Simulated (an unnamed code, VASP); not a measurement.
## One calculation of TiSeF2, two programs

```
CELL_PARAMETERS angstrom
-3.88451 -0.00006 0.00116
0.00000 0.00036 -5.31356
-0.00012 -7.76887 0.00834
ATOMIC_POSITIONS crystal
Ti 0.00025 0.95014 0.50005
Ti 0.99980 0.95013 0.00005
Se 0.00022 0.52993 0.49968
Se 0.99959 0.52993 0.99986
F 0.49983 0.00996 0.00009
F 0.50024 0.00997 0.50012
F 0.99999 0.00997 0.75008
F 0.00007 0.00997 0.25007
```

Change from the starting cell: cell x2, atoms moved at random (sigma 0.15 Å) and cell strained at random (1.5 %), then relaxed without symmetry.

Alike in both runs: functional PBE; k mesh 6 × 4 × 4; occupations gaussian, width 0.2 eV; no spin polarisation.

The unnamed code relaxed the structure, and its values are those at the end. VASP's run is a single point on that final structure, the one shown.

```csv
,VASP,unnamed code
version,VASP 6.6.1,unnamed code
potentials or method,"VASP PAW PBE potentials, release 64 (Ti_sv, Se, F)","scalar-relativistic, plane waves, PAW"
plane-wave cutoff (eV),520,420
valence electrons in the cell,64,84
```

|  | VASP | unnamed code | unnamed code less VASP |
| --- | --- | --- | --- |
| gap on the k mesh at the Fermi level (eV) | 0.82 | 0.83 | +0.013 |
| least direct gap on the mesh (eV) | 0.82 | 0.83 | +0.013 |
| pressure (GPa) | 0.2 | 0.1 | -0.18 |
| rms of the force components (eV/Å) | 0.005 | 0.004 | -0.0018 |

VASP's potentials hold 64 valence electrons a cell and the unnamed code's 84, so a difference there can come from the potentials and not from the codes.

How long it took:

- unnamed code: 5.6 min of wall time on 1 thread of an Intel Xeon Platinum 8488C (Sapphire Rapids), started by `dft run input.yaml --threads 1 --pin off --max-ram 2560MiB --backend cpu --events-out ev --progress --plain --runs-dir out`.

Each run was timed once on a host shared with other jobs, which can slow it. The unnamed code's time covers its whole relaxation, of 10 steps. The unnamed code was a development build. These times show the scale of the cost.
